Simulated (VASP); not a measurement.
# ScAlH6 (P1) in VASP: single point with PBEsol

Aim: the single point of ScAlH6 with PBEsol.

Program: VASP 6.6.1. These are calculated values, not measurements. Logs are shortened: lines on timing, memory, paths and dates and some standing lists are left out, and cuts for length are marked.

## Step 1: The cell of the first run

The typed cell holds 8 atoms: a = 3.882 Å, b = 3.864 Å, c = 3.903 Å, α = 98.54°, β = 98.68°, γ = 97.98°.

## Step 2: Single point, PBEsol

INCAR

```
SYSTEM = ScAlH6
ALGO = Normal ; EDIFF = 1E-6
ENCUT = 520 ; GGA = PS
ISIF = 2 ; ISMEAR = -1
LASPH = .True. ; LCHARG = .False.
LREAL = .False. ; LWAVE = .False.
NBANDS = 20 ; NELM = 60
PREC = Accurate ; SIGMA = 0.05
```

KPOINTS

```
k-points
0
Gamma
  4 4 4
  0 0 0
```

POSCAR

```
ScAlH6
1.0
    2.9281710049      1.7106021409      1.8887025383
   -2.9166678902      1.6996541626      1.8802211321
   -0.0041822565     -3.4156123472      1.8895767006
Sc Al H
1 1 6
Direct
    0.5264281743      0.5143198860      0.4746938644
    0.0083328899     -0.0033765611      0.0033425709
    0.9514065094      0.3775952782      0.2639908083
    0.2758984411      0.9445869397      0.3795829614
    0.3858203657      0.2692561486      0.9596719571
    0.0475938503      0.6152347526      0.7289903084
    0.7422532703      0.0478863306      0.6220001543
    0.6266112678      0.7372578429      0.0523819638
```

Potentials or basis: VASP PAW PBE potentials, release 64 (Sc_sv, Al, H).

On the command line:

```sh
> cat potpaw_PBE.64/Sc_sv/POTCAR potpaw_PBE.64/Al/POTCAR potpaw_PBE.64/H/POTCAR > POTCAR
> mpirun -np 1 vasp_std > vasp.out
```

OUTCAR:

```text
SYSTEM = ScAlH6
   EDIFF = 1E-6
   ENCUT = 520
   GGA = PS
   ISIF = 2
   ISMEAR = -1
   LASPH = .True.
   LREAL = .False.
   NELM = 60
   PREC = Accurate

 ion  position               nearest neighbor table
   1  0.526  0.514  0.475-   8 2.03   5 2.05   3 2.05   6 2.07   7 2.08   4 2.09   2 2.82   2 2.85
                             2 3.38
   2  0.008  0.997  0.003-   4 1.72   3 1.72   8 1.72   6 1.73   5 1.73   7 1.73   1 2.82   1 2.85
                             1 3.38
   3  0.951  0.378  0.264-   2 1.72   1 2.05
   4  0.276  0.945  0.380-   2 1.72   1 2.09
   5  0.386  0.269  0.960-   2 1.73   1 2.05
   6  0.048  0.615  0.729-   2 1.73   1 2.07
   7  0.742  0.048  0.622-   2 1.73   1 2.08
   8  0.627  0.737  0.052-   2 1.72   1 2.03

  LATTYP: Found a triclinic cell.
 ALAT       =     3.9034504358
 B/A-ratio  =     1.5129322067
 C/A-ratio  =     1.4496168799
 COS(alpha) =     0.0003272367
 COS(beta)  =     0.4849048119
 COS(gamma) =     0.7601399649

  Lattice vectors:

 A1 = (   0.0041822565,   3.4156123472,  -1.8895767006)
 A2 = (   2.9323532614,   5.1262144881,  -0.0008741623)
 A3 = (  -0.0073208582,   0.0053560437,  -5.6585003710)

Analysis of symmetry for initial positions (statically):
=====================================================================
 Subroutine PRICEL returns:
 Original cell was already a primitive cell.

 Routine SETGRP: Setting up the symmetry group for a
 triclinic supercell.

 Subroutine GETGRP returns: Found  1 space group operations
 (whereof  1 operations were pure point group operations)
 out of a pool of  2 trial point group operations.

The static configuration has the point symmetry C_1 .

Analysis of symmetry for dynamics (positions and initial velocities):
=====================================================================
 Subroutine PRICEL returns:
 Original cell was already a primitive cell.

 Routine SETGRP: Setting up the symmetry group for a
 triclinic supercell.

 Subroutine GETGRP returns: Found  1 space group operations
 (whereof  1 operations were pure point group operations)
 out of a pool of  2 trial point group operations.

The dynamic configuration has the point symmetry C_1 .

 Subroutine INISYM returns: Found  1 space group operations
 (whereof  1 operations are pure point group operations),
 and found     1 'primitive' translations
[... 108 lines left out ...]
   LREAL  =      F    real-space projection
   EDIFFG = 0.1E-04   stopping-criterion for IOM
   NSW    =      0    number of steps for IOM
   IBRION =     -1    ionic relax: 0-MD 1-quasi-New 2-CG
   NFREE  =      0    steps in history (QN), initial steepest desc. (CG)
   ISIF   =      2    stress and relaxation
   ISYM   =      2    0-nonsym 1-usesym 2-fastsym
   POTIM  = 0.5000    time-step for ionic-motion
   TEBEG  =    0.0;   TEEND  =   0.0 temperature during run
   PSTRESS=    0.0 pullay stress
   NELECT =      20.0000    total number of electrons
   NUPDOWN=      -1.0000    fix difference up-down
   EMIN   =  10.00;   EMAX   =-10.00  energy-range for DOS
   EFERMI =   0.00;   METHOD = LEGACY
   ISMEAR =    -1;   SIGMA  =   0.05  broadening in eV -4-tet -1-fermi 0-gaus
   EFERMI_NEDOS =   21; number of points for ismear=-14 and -15
   IALGO  =     38    algorithm
   IMIX   =      4    mixing-type and parameters
     AMIX     =   0.40;   BMIX     =  1.00
     AMIX_MAG =   1.60;   BMIX_MAG =  1.00
  volume/ion in A,a.u.               =       7.06        47.62
  Fermi-wavevector in a.u.,A,eV,Ry     =   1.158397  2.189052 18.257424  1.341883
  Thomas-Fermi vector in A             =   2.294999
   LORBIT       =      0    0 simple, 1 ext, 2 COOP (PROOUT), +10 PAW based schemes
   GGA     = PS    functional components
   LHFCALC =     F    Hartree Fock is set to
   AEXX    =    0.0000 exact exchange contribution
   IVDW    =     0    specifies the selected vdW correction
   LEPSILON=     F    determine dielectric tensor
   LRPA    =     F    only Hartree local field effects (RPA)
 non-spin polarized calculation
  energy-cutoff  :      520.00
  volume of cell :       56.45
 maximum number of plane-waves:      1528
 NGX is ok and might be reduce to    30

 number of electron      19.9999999 magnetization

 Free energy of the ion-electron system (eV)
  ---------------------------------------------------
  ext. energy  EPLUGINS =         0.00000000
  ---------------------------------------------------
  free energy    TOTEN  =       -31.96886396 eV

  energy without entropy =      -31.96886381  energy(sigma->0) =      -31.96886388

 E-fermi :   4.2273     XC(G=0): -10.4025

 val. band max:        3.5811908827   @ k =   0.0000  -0.0000   0.5000
 cond. band min:       4.9087949462   @ k =   0.0000   0.5000   0.5000
 fundamental gap:      1.3276040635
 Fermi energy:         4.2273356310

 k-point     1 :       0.0000    0.0000    0.0000
  band No.  band energies     occupation
      1     -45.5056      2.00000
      2     -24.2276      2.00000
      3     -24.2134      2.00000
      4     -24.2004      2.00000
      5      -6.7747      2.00000
      6       0.0192      2.00000
[... 541 lines left out ...]
     19      11.9376      0.00000
     20      13.9449      0.00000

 [... further k-points ...]

------------------------ aborting loop because EDIFF is reached ----------------------------------------

  FORCE on cell =-STRESS in cart. coord.  units (eV):
  Direction    XX          YY          ZZ          XY          YZ          ZX
  --------------------------------------------------------------------------------------
  -------------------------------------------------------------------------------------
  Total       -0.0151047     -0.0138279      0.0272616      0.0058692      0.0001777     -0.0042185
  in kB       -0.4286871     -0.3924489      0.7737107      0.1665748      0.0050444     -0.1197248
  external PRESSURE =      -0.0158084 kB  Pullay stress =       0.0000000 kB

 VOLUME and BASIS-vectors are now :
 -----------------------------------------------------------------------------
  energy-cutoff  :      520.00
  volume of cell :       56.45
      direct lattice vectors                 reciprocal lattice vectors
     2.928171005  1.710602141  1.888702538     0.170652252  0.097487471  0.176596759
    -2.916667890  1.699654163  1.880221132    -0.171531864  0.098151723  0.177040099
    -0.004182257 -3.415612347  1.889576701     0.000109281 -0.195108130  0.176540448

 POSITION                                       TOTAL-FORCE (eV/Angst)
 -----------------------------------------------------------------------------------
      0.03939      0.15330      2.85827        -0.001431     -0.003331     -0.001231
     -2.88243      1.69675      1.89593         0.000210     -0.001582      0.001100
      1.68346      1.36757      3.00572         0.002323      0.002879     -0.004162
     -1.94876      0.78092      3.01437        -0.003173     -0.000601     -0.003603
      0.34040     -2.16024      3.04833         0.001353      0.000017     -0.005254
     -1.65812     -1.36285      2.62415         0.002762     -0.002845      0.005296
      2.03117     -0.77342      2.66725        -0.000316      0.001448      0.005205
     -0.31573      2.14605      2.66867        -0.001728      0.004015      0.002649
 -----------------------------------------------------------------------------------
    total drift:                               -0.000014      0.000057      0.000242

  FREE ENERGIE OF THE ION-ELECTRON SYSTEM (eV)
  ---------------------------------------------------
  free  energy   TOTEN  =       -31.9688639563 eV

  energy  without entropy=      -31.9688638079  energy(sigma->0) =      -31.96886388
```

stdout:

```text
POSCAR found type information on POSCAR ScAlH
 POSCAR found :  3 types and       8 ions
 scaLAPACK will be used
 -----------------------------------------------------------------------------
|                                                                             |
|                                                                             |
|     You enforced a specific xc type in the INCAR file but a different       |
|     I HOPE YOU KNOW WHAT YOU ARE DOING!                                     |
|                                                                             |
 -----------------------------------------------------------------------------

 LDA part: xc-table for (Slater+PW92), standard interpolation
 POSCAR, INCAR and KPOINTS ok, starting setup
 FFT: planning ... GRIDC
 FFT: planning ... GRID_SOFT
 FFT: planning ... GRID
 WAVECAR not read
 entering main loop
```

Run time: 44 s. Hardware: 1 thread of Intel Xeon 6975P-C (Granite Rapids), shared host; peak memory 0.19 GiB.

Results:

| Quantity | Value |
| --- | --- |
| Free energy | -31.9689 eV |
| Pressure | 0.0 GPa |
| Largest force | 0.007 eV/Å |
| Band gap on the k mesh | 1.33 eV (least direct gap 1.74 eV) |

Forces in eV/Å, atoms in the order of the input:
```
Sc  -0.001 -0.003 -0.001
Al   0.000 -0.002  0.001
H    0.002  0.003 -0.004
H   -0.003 -0.001 -0.004
H    0.001  0.000 -0.005
H    0.003 -0.003  0.005
H    0.000  0.001  0.005
H   -0.002  0.004  0.003
```

Levels at points of the mesh, in eV from the valence-band top:
```
           k point  band 7  band 8  band 9  band 10  band 11  band 12  band 13  band 14
(0.00, 0.00, 0.00)   -3.53   -2.50   -1.65    -1.54     1.33     2.25     2.26     5.04
(0.50, 0.00, 0.00)   -3.77   -2.63   -0.95    -0.07     1.69     2.26     2.95     3.55
(0.00, 0.50, 0.00)   -3.72   -2.68   -1.08    -0.12     1.69     2.27     2.98     4.04
(0.50, 0.50, 0.00)   -5.28   -4.47   -1.34    -1.19     1.44     2.85     3.05     3.76
(0.00, 0.00, 0.50)   -3.73   -2.63   -1.02     0.00     1.74     2.17     2.92     3.61
(0.50, 0.00, 0.50)   -5.27   -4.50   -1.22    -1.00     1.36     2.82     2.99     3.77
(0.00, 0.50, 0.50)   -5.23   -4.54   -1.30    -0.96     1.33     2.84     3.01     3.78
(0.50, 0.50, 0.50)   -4.56   -4.50   -4.16    -4.14     2.60     2.88     2.98     3.83
```

Caveat: the PAW data sets were made with another functional, which shifts forces and pressure a little. A k mesh can miss the band edges.
